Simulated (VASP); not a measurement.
Input of a VASP 6.6.1 run:

INCAR

```
SYSTEM = Fe
PREC = Accurate
ENCUT = 520
EDIFF = 1E-7
ISMEAR = -1
SIGMA = 0.1
LREAL = .FALSE.
LASPH = .TRUE.
NELM = 100
ALGO = Normal
ISIF = 2
LWAVE = .FALSE.
LCHARG = .FALSE.
GGA = CA
NBANDS = 10
```

KPOINTS

```
regular mesh
0
G
  27 27 27
  0 0 0
```

POSCAR

```
Fe
1.0
   -1.3128225607      1.3128225607      1.3128225607
    1.3128225607     -1.3128225607      1.3128225607
    1.3128225607      1.3128225607     -1.3128225607
Fe
1
Direct
    0.0000000000      0.0000000000      0.0000000000
```

Potentials or basis: VASP PAW LDA potentials, release 64 (Fe).

The run is started by

```bash
$ cat potpaw_LDA.64/Fe/POTCAR > POTCAR
$ mpirun -np 1 vasp_std > vasp.out
```

What does it give for the band gap on the k mesh?

Zero (band 4 reaches 9.69 eV, above the bottom of band 5 at 7.07 eV).

Estimate the pressure.

32.1 GPa.

Caveat: the run has no spin polarisation. Spin polarisation is off, so any magnetic state and its effect on volume and gap are missing.

The LDA single point behind this took 27 s of wall time on one MPI rank of Intel Xeon Platinum 8488C (Sapphire Rapids). The host was shared with other jobs, which can slow a run.
